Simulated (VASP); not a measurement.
**CuO: single point with LDA+U**

The system is CuO.

```xyz
4
Lattice="2.3418 -1.7113 0.0000 2.3418 1.7113 0.0000 -0.8500 0.0000 5.0579" Properties=species:S:1:pos:R:3 pbc="T T T"
Cu    1.1709    0.8556    0.0000
Cu    0.7459   -0.8556    2.5289
O     2.1293   -0.2793    1.2645
O     1.7043    0.2793    3.7934
```

```json
{
 "Program": "VASP 6.6.1",
 "Task": "single point",
 "Functional": "LDA",
 "Potentials or basis": "VASP PAW LDA potentials, release 64 (Cu, O)",
 "Cutoff": "600 eV",
 "k mesh": "7 × 7 × 4",
 "Occupations": "gaussian, width 0.05 eV",
 "Spin": "collinear spin",
 "Starting moments": "[0.46, -0.46, 0.0, 0.0] μB",
 "Hubbard terms": "Cu d U = 4.0 eV"
}
```

- Pressure: -11.6 GPa
- Largest force: 0.268 eV/Å
- Band gap on the k mesh: 0.23 eV (least direct gap 0.66 eV)
- Net moment: 0.00 μB per cell
- Site moments: Cu +0.51, -0.51; O +0.00 μB
- Valence electrons inside the program's atomic spheres: Cu 9.96; O 4.94

Forces in eV/Å, atoms in the order of the input:
```
Cu   0.000  0.000  0.000
Cu   0.000  0.000  0.000
O    0.000  0.268  0.000
O    0.000 -0.268  0.000
```

Stress tensor (GPa, compression positive):
```
-12.91   0.00   1.15
  0.00  -8.44   0.00
  1.15   0.00 -13.58
```

Levels at points of the mesh, in eV from the valence-band top:
Spin up:
```csv
k point,band 14,band 15,band 16,band 17,band 18,band 19,band 20,band 21
"(0.00, 0.00, 0.00)",-2.55,-2.42,-2.08,0.00,1.49,1.95,6.44,8.41
"(0.00, 0.00, 0.50)",-2.88,-1.65,-1.65,-0.33,1.18,4.19,4.27,11.89
```
Spin down:
```csv
k point,band 13,band 14,band 15,band 16,band 17,band 18,band 19,band 20,band 21,band 22
"(0.00, 0.00, 0.00)",-2.62,-2.55,-2.42,-2.08,0.00,1.49,1.95,6.44,8.41,13.67
"(0.00, 0.00, 0.50)",-3.09,-2.88,-1.65,-1.65,-0.33,1.18,4.19,4.27,11.89,11.91
```

Eigenvalues of the final occupation matrices:
| site | spin | trace | eigenvalues |
| --- | --- | --- | --- |
| site 1 d | 1 | 4.86 | 0.95 0.97 0.97 0.97 1.00 |
| site 1 d | 2 | 4.34 | 0.48 0.95 0.97 0.97 0.98 |
| site 2 d | 1 | 4.34 | 0.48 0.95 0.97 0.97 0.98 |
| site 2 d | 2 | 4.86 | 0.95 0.97 0.97 0.97 1.00 |

Run time: 3.1 min on 1 thread of Oxide Virtual Turin-like Processor, on a shared host, peak memory 0.21 GiB.

Caveat: the stress differs along the axes, from -14 to -8 GPa; semilocal functionals underestimate gaps, and a narrow one can read as zero. A k mesh can miss the band edges.
